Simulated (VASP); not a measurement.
A run of VASP 6.6.1:

File INCAR:

```
PREC     = Accurate       # precision mode
ENCUT    = 520            # plane-wave cutoff, eV
EDIFF    = 1E-6           # SCF threshold, eV
ISMEAR   = 0              # smearing method
SIGMA    = 0.1            # smearing width, eV
LREAL    = False          # projectors in reciprocal space
LASPH    = True           # aspherical terms in the spheres
NELM     = 150            # most SCF steps
ALGO     = Normal         # electronic algorithm
ISIF     = 2              # what is computed and relaxed
LWAVE    = False          # write WAVECAR
LCHARG   = False          # write CHGCAR
ISPIN    = 2              # spin polarisation
MAGMOM   = 1 0 0 0        # initial moments
LORBIT   = 11             # projections on sites
LMAXMIX  = 4              # l up to which the mixer works
LDIPOL   = True         
IDIPOL   = 3            
DIPOL    = 0.5 0.5 0.312
GGA      = PE             # functional
NBANDS   = 28             # bands
```

Contents of KPOINTS:

```
Automatic mesh
0
Gamma
  4 4 1
```

POSCAR

```
ScBr3
1.0
    5.8237463610      0.0000000000      0.0000000000
    0.0000000000      5.8237463610      0.0000000000
    0.0000000000      0.0000000000     24.0049600000
Sc Br
1 3
Direct
    0.0000000000      0.0000000000      0.3124354300
    0.0000000000      0.5000000000      0.3124450246
    0.5000000000      0.0000000000      0.3124258354
    0.5000000000      0.5000000000      0.3124354300
```

Potentials or basis: VASP PAW PBE potentials, release 64 (Sc_sv, Br).

Command:

```sh
$ cat potpaw_PBE.64/Sc_sv/POTCAR potpaw_PBE.64/Br/POTCAR > POTCAR
$ mpirun -np 1 vasp_std > vasp.out
```

Hardware: 1 thread of AMD EPYC 9R45 96-Core Processor (Zen 5), with other jobs on the host.

Problem. How long does it take, and how much memory?

Solution. It took 7.6 min on 1 thread of AMD EPYC 9R45 96-Core Processor (Zen 5), with other jobs on the host, peak memory 1.2 GiB. Counts: scf iterations 33, k points 6.
